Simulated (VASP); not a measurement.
# Cu in VASP: single point with PBEsol

Aim: the single point of Cu with PBEsol.

Program: VASP 6.6.1. These are calculated values, not measurements. Logs are shortened: lines on timing, memory, paths and dates and some standing lists are left out, and cuts for length are marked.

### 1 The cell of the first run

The cell holds a sublattice, 3 atoms: a = 5.763 Å, b = 5.763 Å, c = 5.766 Å, α = 91.15°, β = 91.15°, γ = 90.12°.

### 2 Single point, PBEsol, collinear spin

Contents of INCAR:

```
  ALGO = Normal
  EDIFF = 1E-6
  ENCUT = 520
  GGA = PS
  GGA_COMPAT = F
  ISIF = 2
  ISMEAR = 0
  ISPIN = 2
  LASPH = T
  LCHARG = F
  LMAXMIX = 4
  LORBIT = 11
  LREAL = F
  LWAVE = F
  MAGMOM = 1 1 1
  NBANDS = 28
  NELM = 200
  PREC = Accurate
  SIGMA = 0.1
```

Contents of KPOINTS:

```
k-points
0
Gamma
  6 6 6
```

Contents of POSCAR:

```
Cu
1.0
    4.0710278046     -4.0793372044      0.0000000000
    4.0710278046      4.0793372044      0.0000000000
   -0.1642600735      0.0000000000      5.7641114027
Cu
3
Direct
    0.0121030000      0.0121030000      0.5014960000
    0.4950310000      0.0120660000      0.0004950000
    0.0120660000      0.4950310000      0.0004950000
```

Potentials or basis: VASP PAW PBE potentials, release 64 (Cu).

Run with:

```sh
$ cat potpaw_PBE.64/Cu/POTCAR > POTCAR
$ mpirun -np 1 vasp_std > vasp.out
```

OUTCAR:

```text
EDIFF = 1E-6
   ENCUT = 520
   GGA = PS
   ISIF = 2
   ISMEAR = 0
   ISPIN = 2
   LASPH = T
   LORBIT = 11
   LREAL = F
   NELM = 200
   PREC = Accurate

 ion  position               nearest neighbor table
   1  0.012  0.012  0.501-
   2  0.495  0.012  0.000-
   3  0.012  0.495  0.000-

  LATTYP: Found a base centered monoclinic cell.
 ALAT       =     8.1420556092
 B/A-ratio  =     1.0020411061
 C/A-ratio  =     0.7082304110
 COS(beta)  =    -0.0284854692

  Lattice vectors:

 A1 = (   4.0710278046,  -4.0793372044,   0.0000000000)
 A2 = (   4.0710278046,   4.0793372044,   0.0000000000)
 A3 = (  -0.1642600735,   0.0000000000,   5.7641114027)

Analysis of symmetry for initial positions (statically):
=====================================================================
 Subroutine PRICEL returns:
 Original cell was already a primitive cell.

 Routine SETGRP: Setting up the symmetry group for a
 base centered monoclinic supercell.

 Subroutine GETGRP returns: Found  2 space group operations
 (whereof  2 operations were pure point group operations)
 out of a pool of  4 trial point group operations.

The static configuration has the point symmetry C_1h.

Analysis of symmetry for dynamics (positions and initial velocities):
=====================================================================
 Subroutine PRICEL returns:
 Original cell was already a primitive cell.

 Routine SETGRP: Setting up the symmetry group for a
 base centered monoclinic supercell.

 Subroutine GETGRP returns: Found  2 space group operations
 (whereof  2 operations were pure point group operations)
 out of a pool of  4 trial point group operations.

The dynamic configuration has the point symmetry C_1h.

Analysis of structural, dynamic, and magnetic symmetry:
=====================================================================
 Subroutine PRICEL returns:
 Original cell was already a primitive cell.

 Routine SETGRP: Setting up the symmetry group for a
 base centered monoclinic supercell.

 Subroutine GETGRP returns: Found  2 space group operations
 (whereof  2 operations were pure point group operations)
 out of a pool of  4 trial point group operations.

The overall configuration has the point symmetry C_1h.

 Subroutine INISYM returns: Found  2 space group operations
 (whereof  2 operations are pure point group operations),
 and found     1 'primitive' translations

----------------------------------------------------------------------------------------

                                     Primitive cell

  volume of cell :     191.4503

  direct lattice vectors                    reciprocal lattice vectors
     4.071027805 -4.079337204  0.000000000     0.122819107 -0.122568931  0.003499980
     4.071027805  4.079337204  0.000000000     0.122819107  0.122568931  0.003499980
    -0.164260073  0.000000000  5.764111403     0.000000000  0.000000000  0.173487278

  length of vectors
     5.763181362  5.763181362  5.766451390     0.173550931  0.173550931  0.173487278

  position of ions in fractional coordinates (direct lattice)
     0.012103000  0.012103000  0.501496000
     0.495031000  0.012066000  0.000495000
     0.012066000  0.495031000  0.000495000

  ion indices of the primitive-cell ions
   primitive index   ion index
                 1           1
                 2           2
                 3           3

----------------------------------------------------------------------------------------

 KPOINTS: k-points

Automatic generation of k-mesh.
 Grid dimensions read from file:
 generate k-points for:    6    6    6

 Generating k-lattice:

  Cartesian coordinates                     Fractional coordinates (reciprocal lattice)
     0.020469851 -0.020428155  0.000583330     0.166666667  0.000000000  0.000000000
     0.020469851  0.020428155  0.000583330     0.000000000  0.166666667  0.000000000
     0.000000000  0.000000000  0.028914546     0.000000000  0.000000000  0.166666667

  Length of vectors
     0.028925155  0.028925155  0.028914546

  Shift w.r.t. Gamma in fractional coordinates (k-lattice)
     0.000000000  0.000000000  0.000000000

 Subroutine IBZKPT returns following result:
 ===========================================

 Found     68 irreducible k-points:

 Following reciprocal coordinates:
            Coordinates               Weight
  0.000000  0.000000  0.000000      1.000000
  0.166667  0.000000  0.000000      4.000000
  0.333333 -0.000000  0.000000      4.000000
  0.500000 -0.000000  0.000000      2.000000
  0.166667  0.166667  0.000000      2.000000
  0.333333  0.166667  0.000000      4.000000
[... 16 lines left out ...]
 -0.333333  0.166667  0.166667      4.000000
 -0.166667  0.166667  0.166667      4.000000
 [... further k-points ...]
   k-points           NKPTS =     68   k-points in BZ     NKDIM =     68   number of bands    NBANDS=     28
   number of dos      NEDOS =    301   number of ions     NIONS =      3
   total plane-waves  NPLWV = 110592
   dimension x,y,z NGX =    48 NGY =   48 NGZ =   48
   dimension x,y,z NGXF=    96 NGYF=   96 NGZF=   96
   ions per type =               3
   NGX,Y,Z   is equivalent  to a cutoff of  13.85, 13.85, 13.84 a.u.
   NGXF,Y,Z  is equivalent  to a cutoff of  27.69, 27.69, 27.68 a.u.
 SYSTEM =  unknown system
   PREC   = accura    normal or accurate (medium, high low for compatibility)
   ISTART =      0    job   : 0-new  1-cont  2-samecut
   ICHARG =      2    charge: 1-file 2-atom 10-const
   ISPIN  =      2    spin polarized calculation?
   LNONCOLLINEAR =      F non collinear calculations
   LSORBIT =      F    spin-orbit coupling
   LASPH  =      T    aspherical Exc in radial PAW
   ENCUT  =  520.0 eV  38.22 Ry    6.18 a.u.  10.72 10.72 10.72*2*pi/ulx,y,z
   NELM   =    200;   NELMIN=  2; NELMDL= -5     # of ELM steps
   EDIFF  = 0.1E-05   stopping-criterion for ELM
   LREAL  =      F    real-space projection
   EDIFFG = 0.1E-04   stopping-criterion for IOM
   NSW    =      0    number of steps for IOM
   IBRION =     -1    ionic relax: 0-MD 1-quasi-New 2-CG
   NFREE  =      0    steps in history (QN), initial steepest desc. (CG)
   ISIF   =      2    stress and relaxation
   ISYM   =      2    0-nonsym 1-usesym 2-fastsym
   POTIM  = 0.5000    time-step for ionic-motion
   TEBEG  =    0.0;   TEEND  =   0.0 temperature during run
   PSTRESS=    0.0 pullay stress
   NELECT =      33.0000    total number of electrons
   NUPDOWN=      -1.0000    fix difference up-down
   EMIN   =  10.00;   EMAX   =-10.00  energy-range for DOS
   EFERMI =   0.00;   METHOD = LEGACY
   ISMEAR =     0;   SIGMA  =   0.10  broadening in eV -4-tet -1-fermi 0-gaus
   EFERMI_NEDOS =   21; number of points for ismear=-14 and -15
   IALGO  =     38    algorithm
   IMIX   =      4    mixing-type and parameters
     AMIX     =   0.40;   BMIX     =  1.00
     AMIX_MAG =   1.60;   BMIX_MAG =  1.00
  volume/ion in A,a.u.               =      63.82       430.66
  Fermi-wavevector in a.u.,A,eV,Ry     =   0.911089  1.721709 11.293967  0.830083
  Thomas-Fermi vector in A             =   2.035327
   LORBIT       =     11    0 simple, 1 ext, 2 COOP (PROOUT), +10 PAW based schemes
   GGA     = PS    functional components
   LHFCALC =     F    Hartree Fock is set to
   AEXX    =    0.0000 exact exchange contribution
   IVDW    =     0    specifies the selected vdW correction
   LEPSILON=     F    determine dielectric tensor
   LRPA    =     F    only Hartree local field effects (RPA)
 spin polarized calculation
 Gauss-broadening in eV      SIGMA  =   0.10
  energy-cutoff  :      520.00
  volume of cell :      191.45
 maximum number of plane-waves:      5178
 NGX is ok and might be reduce to    48

 number of electron      32.9999983 magnetization       0.0001002

 number of electron      32.9999983 magnetization      -0.0005944

 Free energy of the ion-electron system (eV)
  ---------------------------------------------------
  ext. energy  EPLUGINS =         0.00000000
  ---------------------------------------------------
  free energy    TOTEN  =        -2.77920843 eV

  energy without entropy =       -2.75653417  energy(sigma->0) =       -2.76787130

 E-fermi :  -2.3613     XC(G=0):  -5.4863

 val. band max:       -2.3638543507   @ k =  -0.1667   0.0000   0.3333
 cond. band min:      -2.3594227973   @ k =  -0.3333   0.0000   0.1667
 fundamental gap:      0.0044315534
 Fermi energy:        -2.3612712783

 spin component 1

 k-point     1 :       0.0000    0.0000    0.0000
  band No.  band energies     occupation
      1      -4.4947      1.00000
      2      -3.3790      1.00000
      3      -3.3759      1.00000
      4      -3.3753      1.00000
      5      -3.3712      1.00000
      6      -3.3443      1.00000
[... 20 lines left out ...]
     27       5.2979      0.00000
[... 691 lines left out ...]
      6      -3.3128      1.00000
[... 20 lines left out ...]
     27       5.2156      0.00000
     28       5.4096      0.00000

 [... further k-points ...]

 spin component 2

 k-point     1 :       0.0000    0.0000    0.0000
  band No.  band energies     occupation
      1      -4.4949      1.00000
      2      -3.3791      1.00000
      3      -3.3759      1.00000
      4      -3.3754      1.00000
      5      -3.3713      1.00000
      6      -3.3444      1.00000
[... 20 lines left out ...]
     27       5.2977      0.00000
[... 691 lines left out ...]
      6      -3.3129      1.00000
[... 20 lines left out ...]
     27       5.2154      0.00000
     28       5.4094      0.00000

 [... further k-points ...]

------------------------ aborting loop because EDIFF is reached ----------------------------------------

  FORCE on cell =-STRESS in cart. coord.  units (eV):
  Direction    XX          YY          ZZ          XY          YZ          ZX
  --------------------------------------------------------------------------------------
  -------------------------------------------------------------------------------------
  Total       -4.1639562     -4.2063367     -4.2047397      0.0000000      0.0000000     -0.2418038
  in kB      -34.8466235    -35.2012898    -35.1879254      0.0000000      0.0000000     -2.0235671
  external PRESSURE =     -35.0786129 kB  Pullay stress =       0.0000000 kB

 VOLUME and BASIS-vectors are now :
 -----------------------------------------------------------------------------
  energy-cutoff  :      520.00
  volume of cell :      191.45
      direct lattice vectors                 reciprocal lattice vectors
     4.071027805 -4.079337204  0.000000000     0.122819107 -0.122568931  0.003499980
     4.071027805  4.079337204  0.000000000     0.122819107  0.122568931  0.003499980
    -0.164260073  0.000000000  5.764111403     0.000000000  0.000000000  0.173487278

 POSITION                                       TOTAL-FORCE (eV/Angst)
 -----------------------------------------------------------------------------------
      0.01617      0.00000      2.89068         0.100123     -0.000000      0.021408
      2.06432     -1.97018      0.00285        -0.050062      0.151807     -0.010704
      2.06432      1.97018      0.00285        -0.050062     -0.151807     -0.010704
 -----------------------------------------------------------------------------------
    total drift:                                0.002538      0.000000      0.000920

  FREE ENERGIE OF THE ION-ELECTRON SYSTEM (eV)
  ---------------------------------------------------
  free  energy   TOTEN  =        -2.7792084257 eV

  energy  without entropy=       -2.7565341747  energy(sigma->0) =       -2.76787130

 total charge

# of ion       s       p       d       tot
------------------------------------------
    1        0.306   0.013   9.380   9.698
    2        0.305   0.013   9.380   9.698
    3        0.305   0.013   9.380   9.698
--------------------------------------------------
tot          0.915   0.039  28.141  29.095

 magnetization (x)

# of ion       s       p       d       tot
------------------------------------------
    1       -0.000  -0.000  -0.000  -0.000
    2       -0.000  -0.000  -0.000  -0.000
    3       -0.000  -0.000  -0.000  -0.000
--------------------------------------------------
tot         -0.000  -0.000  -0.000  -0.000
```

Run time: 21 min. Hardware: 1 thread of Intel Xeon 8259CL, shared host; peak memory 0.72 GiB.

Results:

```
Free energy                                           : -2.7792 eV
Pressure                                              : -3.5 GPa
Largest force                                         : 0.160 eV/Å
Net moment                                            : 0.00 μB per cell
Valence electrons inside the program's atomic spheres : Cu 9.70
```

Forces on the atoms (eV/Å):
```
Cu   0.100  0.000  0.021
Cu  -0.050  0.152 -0.011
Cu  -0.050 -0.152 -0.011
```

Stress tensor (GPa, compression positive):
```
-3.48  0.00 -0.20
 0.00 -3.52  0.00
-0.20  0.00 -3.52
```

Levels at points of the mesh, in eV from the Fermi level:
Spin up:
```
           k point  band 14  band 15  band 16  band 17  band 18  band 19
(0.00, 0.00, 0.00)    -0.78    -0.78    -0.78     1.26     1.26     2.92
(0.50, 0.00, 0.00)    -0.84    -0.82    -0.78    -0.62     1.41     3.68
(0.50, 0.50, 0.00)    -0.85    -0.84    -0.48    -0.13    -0.10     2.24
(0.00, 0.00, 0.50)    -0.84    -0.82    -0.78    -0.63     1.41     3.73
(0.50, 0.00, 0.50)    -0.85    -0.83    -0.47    -0.17    -0.07     2.24
(0.50, 0.50, 0.50)    -0.79    -0.79     0.19     0.26     0.33     1.61
```
Spin down:
```tsv
k point	band 13	band 14	band 15	band 16	band 17	band 18	band 19	band 20
(0.00, 0.00, 0.00)	-0.79	-0.78	-0.78	-0.78	1.26	1.26	2.92	2.97
(0.50, 0.00, 0.00)	-0.84	-0.84	-0.82	-0.78	-0.62	1.41	3.68	3.78
(0.50, 0.50, 0.00)	-0.87	-0.85	-0.84	-0.48	-0.13	-0.10	2.24	4.02
(0.00, 0.00, 0.50)	-0.85	-0.84	-0.82	-0.78	-0.63	1.41	3.73	3.73
(0.50, 0.00, 0.50)	-0.87	-0.85	-0.83	-0.47	-0.17	-0.07	2.24	4.02
(0.50, 0.50, 0.50)	-0.80	-0.79	-0.79	0.19	0.26	0.33	1.61	2.51
```

Caveat: the PAW data sets were made with another functional, which shifts forces and pressure a little.
